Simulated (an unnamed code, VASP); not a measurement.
## B: VASP beside the unnamed code

```
B
1.0
     2.10059    0.00000    0.00000
    -1.05030    1.81917    0.00000
     0.00000    0.00000    6.86053
B
4
Direct
  0.00000 0.00000 0.00000
  0.00000 0.00000 0.50000
  0.33333 0.66667 0.25000
  0.66667 0.33333 0.75000
```

Alike in both runs: task relaxation of cell and atoms; functional PBE; k mesh 17 × 17 × 5; occupations fermi-dirac, width 0.1 eV; no spin polarisation.

|  | VASP | unnamed code |
| --- | --- | --- |
| version | VASP 6.6.1 | unnamed code |
| potentials or method | VASP PAW PBE potentials, release 64 (B_h) | plane waves (420 eV) with PAW, scalar-relativistic |
| plane-wave cutoff (eV) | 1230 | 420 |
| valence electrons in the cell | 12 | 12 |

|  | VASP | unnamed code | unnamed code less VASP |
| --- | --- | --- | --- |
| relaxed volume (Å³/atom) | 8.00 | 11.67 | +3.674 |
| relaxed length of the cell vector where the two differ most in proportion (Å) | 12.582 | 18.328 | +5.7463 |

One of these differences is far larger than is usual between the two programs; its cause wasn't traced.

Noted on VASP's run: the volume moved by over 15 %.

How long it took:

|  | VASP | unnamed code |
| --- | --- | --- |
| wall time | not given | 139 s |
| run on | 1 core | 1 thread |
| processor | Intel Xeon Platinum 8259CL (Skylake/Cascade Lake) | Intel Xeon Platinum 8259CL (Skylake/Cascade Lake) |
| launch command | `mpirun -np 1 vasp_std > vasp.out` | `dft run input.yaml --threads 1 --pin off --max-ram 3584MiB --backend cpu --events-out ev --progress --plain --runs-dir out` |

Each run was timed once on a shared host, so it is rough. The unnamed code's time covers its whole relaxation, of 53 steps. The unnamed code was a development build. These times show the scale of the cost.
